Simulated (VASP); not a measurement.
Input of a VASP 6.6.1 run:

File INCAR:

```
PREC = Accurate ; ENCUT = 600
EDIFF = 1E-7 ; ISMEAR = 0
SIGMA = 0.01 ; LREAL = False
LASPH = True ; NELM = 120
ALGO = Normal ; ISIF = 3
LWAVE = False ; LCHARG = False
IBRION = 2 ; NSW = 80
EDIFFG = -0.001 ; GGA_COMPAT = False
NELMIN = 4
```

The input KPOINTS:

```
Automatic mesh
0
Gamma
  8 8 8
```

The input POSCAR:

```
SrO
1.0
    0.0000000000      2.5323557089      2.5323557089
    2.5323557089      0.0000000000      2.5323557089
    2.5323557089      2.5323557089      0.0000000000
Sr O
1 1
Direct
    0.0000000000      0.0000000000      0.0000000000
    0.5000000000      0.5000000000      0.5000000000
```

Potentials or basis: VASP PAW LDA potentials, release 64 (Sr_sv, O).

The run is started by

```sh
$ cat potpaw_LDA.64/Sr_sv/POTCAR potpaw_LDA.64/O/POTCAR > POTCAR
$ mpirun -np 1 vasp_std > vasp.out
```

**Question.** What does it give for the band gap on the k mesh?

**Answer.** 3.07 eV (least direct gap 3.12 eV).

**Question.** Predict the relaxed volume.

**Answer.** 16.35 Å³/atom.

Final structure:
```yaml
crystal:
  lattice:
    - [0.00000, 2.53800, 2.53800]
    - [2.53800, 0.00000, 2.53800]
    - [2.53800, 2.53800, 0.00000]
  atoms:
    - { symbol: Sr, position: [0.00000, 0.00000, 0.00000] }
    - { symbol: O, position: [0.50000, 0.50000, 0.50000] }
```

A k mesh can miss the band edges.

The LDA cell relaxation behind this (2 atoms in its input) needed 31 s of wall time on one MPI rank of Intel Xeon 8481C. The host was shared with other jobs.
